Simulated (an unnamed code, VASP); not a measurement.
## Two plane-wave programs on CrCuO2

INCAR

```
PREC     = Accurate       # precision mode
ENCUT    = 600            # plane-wave cutoff, eV
EDIFF    = 1E-6           # SCF threshold, eV
ISMEAR   = -1             # smearing method
SIGMA    = 0.02           # smearing width, eV
LREAL    = F              # projectors in reciprocal space
LASPH    = T              # aspherical terms in the spheres
NELM     = 200            # most SCF steps
ALGO     = Normal         # electronic algorithm
ISIF     = 2              # what is computed and relaxed
LWAVE    = F              # write WAVECAR
LCHARG   = F              # write CHGCAR
ISPIN    = 2              # spin polarisation
MAGMOM   = 0.4 0 0 -1.2   # initial moments
LORBIT   = 11             # projections on sites
LMAXMIX  = 4              # l up to which the mixer works
LDAU     = T              # DFT+U
LDAUTYPE = 2            
LDAUL    = 2 -1 2         # shell
LDAUU    = 6.7 0 5.8      # U, eV
LDAUJ    = 0 0 0        
LDAUPRINT= 1            
GGA      = PE             # functional
NBANDS   = 30             # bands
GGA_COMPAT= F
```

The input KPOINTS:

```
regular mesh
0
Gamma
  8 8 8
```

POSCAR

```
CrCuO2
1.0
    1.4867000100      0.8583466500      5.7000000000
   -1.4867000100      0.8583466500      5.7000000000
    0.0000000000     -1.7166933100      5.7000000000
Cu O Cr
1 2 1
Direct
    0.0000000000      0.0000000000      0.0000000000
    0.1079200000      0.1079200000      0.1079200000
    0.8920800000      0.8920800000      0.8920800000
    0.5000000000      0.5000000000      0.5000000000
```

Input for the unnamed code:

```yaml
crystal:
  lattice:
    - [1.48670001, 0.85834665, 5.7]
    - [-1.48670001, 0.85834665, 5.7]
    - [0.0, -1.71669331, 5.7]
  atoms:
    - { symbol: Cu, position: [0.0, 0.0, 0.0], spin: 0.4 }
    - { symbol: O, position: [0.10792, 0.10792, 0.10792] }
    - { symbol: O, position: [0.89208, 0.89208, 0.89208] }
    - { symbol: Cr, position: [0.5, 0.5, 0.5], spin: -1.2 }
magnetization:
  spin_polarized: true
hamiltonian:
  xc: pbe
  pseudopotentials: { kind: paw }
  hubbard:
    sites:
      - { species: Cr, l: d, u_eff: 5.8 }
      - { species: Cu, l: d, u_eff: 6.7 }
basis:
  ecutwfc: 420
kpoints:
  mp_grid: { grid: [8, 8, 8] }
scf:
  occupations: { method: fermi_dirac, width: 0.02 }
  lower_state_search: "off"
output:
  forces: true
  stress: true
```

Change from the starting cell: moments +- scaled by 0.4, plain SCF.

Alike in both runs: task single point; functional PBE; k mesh 8 × 8 × 8; occupations fermi-dirac, width 0.02 eV; collinear spin; Hubbard terms Cr d U = 5.8 eV, Cu d U = 6.7 eV.

|  | VASP | unnamed code |
| --- | --- | --- |
| version | VASP 6.6.1 | unnamed code |
| potentials or method | VASP PAW PBE potentials, release 64 (Cu, O, Cr_pv) | PAW, plane waves, scalar-relativistic |
| plane-wave cutoff (eV) | 600 | 420 |
| valence electrons in the cell | 35 | 45 |

```tsv
	VASP	unnamed code	unnamed code less VASP
pressure (GPa)	10.8	10.8	-0.05
traceless stress, the component that is largest in VASP (GPa)	-3.88	2.08	+5.959
rms of the force components (eV/Å)	0.305	0.084	-0.2217
net moment per atom (μB)	0.75	0.75	0.000
size of the moment on the site where the two differ most (μB)	3.01	2.52	-0.485
```

Site moments also hang on the region over which each program counts them. The programs project onto different local orbitals, so the same U acts differently, and such runs can settle in different states. Atom by atom the forces differ by 0.389 eV/Å (rms over components). VASP's potentials hold 35 valence electrons a cell and the unnamed code's 45, so a difference there can come from the potentials and not from the codes.
